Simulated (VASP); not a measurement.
Write the native input for VASP 6.6.1 that does the following.

- Task: relaxation of the atoms
- Functional: PBEsol
- Potentials or basis: VASP PAW PBE potentials, release 64 (Cl)
- Cutoff: 450 eV
- k mesh: 1 × 1 × 1
- Occupations: gaussian, width 0.01 eV
- Spin: no spin polarisation
- Dipole correction: no
- Further INCAR settings: ALGO = Normal; EDIFF = 1e-07; NELMDL = -8; IBRION = 2; EDIFFG = -0.01; NSW = 60

The structure of Cl2 lies in POSCAR:

```
Cl
1.0
   12.0000000000      0.0000000000      0.0000000000
    0.0000000000     12.2000000000      0.0000000000
    0.0000000000      0.0000000000     12.4000000000
Cl
2
Direct
    0.5000000000      0.5000000000      0.4198387097
    0.5000000000      0.5000000000      0.5801612903
```

The input as run:

INCAR

```
SYSTEM = Cl
ALGO = Normal ; EDIFF = 1E-7
EDIFFG = -0.01 ; ENCUT = 450
GGA = PS ; GGA_COMPAT = .False.
IBRION = 2 ; ISIF = 2
ISMEAR = 0 ; LASPH = .True.
LCHARG = .False. ; LREAL = .False.
LWAVE = .False. ; NELM = 120
NELMDL = -8 ; NELMIN = 4
NSW = 60 ; PREC = Accurate
SIGMA = 0.01
```

KPOINTS

```
k-points
0
Gamma
  1 1 1
  0 0 0
```

Potentials or basis: VASP PAW PBE potentials, release 64 (Cl).

The run is started by

```bash
$ cat potpaw_PBE.64/Cl/POTCAR > POTCAR
$ mpirun -np 1 vasp_gam > vasp.out
```

Results of the run:

```yaml
Energy_gained_by_relaxing: 0.3 meV/atom
Ionic_steps: 3
Gap_between_the_frontier_levels: 3.12 eV
```

It took 4 min on 1 thread of Intel Xeon 8481C, with other jobs on the host, peak memory 1.2 GiB.
